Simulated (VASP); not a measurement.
TiSi2:

```
Ti Si
1.0
    -1.47287    1.71213    4.21208
     1.47287   -1.71213    4.21208
     1.47287    1.71213   -4.21208
Ti Si
1 2
Direct
  0.00000 0.00000 0.00000
  0.67008 0.67008 0.00000
  0.32992 0.32992 0.00000
```

| Item | Value |
| --- | --- |
| Program | VASP 6.6.1 |
| Task | relaxation of cell and atoms |
| Functional | BLYP |
| Potentials or basis | VASP PAW PBE potentials, release 64 (Ti_sv, Si) |
| Cutoff | 600 eV |
| k mesh | 12 × 12 × 12 |
| Occupations | fermi-dirac, width 0.05 eV |
| Spin | no spin polarisation |

At the start: pressure 7.7 GPa; volume 14.16 Å³/atom.

Q: Where does the relaxation end?

A: Over 7 steps the energy falls by 20.9 meV/atom and the volume is 15.07 Å³/atom (+6.4 %); space group Immm (No. 71, to 0.1 Å) before and after.

Step by step:
| step | energy change (eV) | largest force (eV/Å) | pressure (GPa) | volume (Å³) |
| --- | --- | --- | --- | --- |
| 1 | 0.0000 | 0.0464 | 7.66 | 42.49 |
| 2 | -0.0409 | 0.1263 | -3.72 | 46.79 |
| 3 | -0.0603 | 0.0969 | -0.06 | 45.15 |
| 4 | -0.0618 | 0.0690 | -0.03 | 45.16 |
| 5 | -0.0626 | 0.0282 | 0.01 | 45.18 |
| 6 | -0.0627 | 0.0176 | 0.00 | 45.19 |
| 7 | -0.0628 | 0.0008 | -0.01 | 45.21 |

Final structure:
```xyz
3
Lattice="-1.5141 1.7468 4.2731 1.5141 -1.7468 4.2731 1.5141 1.7468 -4.2731" Properties=species:S:1:pos:R:3 pbc="T T T"
Ti    0.0000    0.0000    0.0000
Si    0.0000    0.0000    5.7092
Si    0.0000    0.0000    2.8370
```

Caveat: the PAW data sets were made with another functional, which shifts forces and pressure a little.

The BLYP cell relaxation behind this (3 atoms in its input) took 50 min (wall time) on one MPI rank of Intel Xeon 8259CL. Command: `mpirun -np 1 vasp_std > vasp.out`. The host was shared with other jobs.
